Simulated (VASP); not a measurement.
A run of VASP 6.6.1:

INCAR

```
ALGO = Fast ; EDIFF = 1E-7
ENCUT = 520 ; GGA = PE
ISIF = 2 ; ISMEAR = 0
ISPIN = 2 ; LASPH = True
LCHARG = False ; LMAXMIX = 4
LORBIT = 11 ; LREAL = False
LWAVE = False ; MAGMOM = 0.875
NBANDS = 16 ; NELM = 150
NUPDOWN = 0.875 ; PREC = Accurate
SIGMA = 0.15
```

KPOINTS

```
k-points
0
Gamma
  20 20 20
```

The input POSCAR:

```
Ti
1.0
    0.0000000000      2.0559779607      2.0559779607
    2.0559779607      0.0000000000      2.0559779607
    2.0559779607      2.0559779607      0.0000000000
Ti
1
Direct
    0.0000000000      0.0000000000      0.0000000000
```

Potentials or basis: VASP PAW PBE potentials, release 64 (Ti_sv).

Command:

```bash
$ cat potpaw_PBE.64/Ti_sv/POTCAR > POTCAR
$ mpirun -np 1 vasp_std > vasp.out
```

Hardware: 1 thread of Intel(R) Xeon(R) 6975P-C (Granite Rapids), with other jobs on the host.

Task: Estimate the wall time of this run.

Result: It took 84 s on 1 thread of Intel(R) Xeon(R) 6975P-C (Granite Rapids) (shared host), peak memory 0.23 GiB. Counts: scf iterations 18, k points 256.
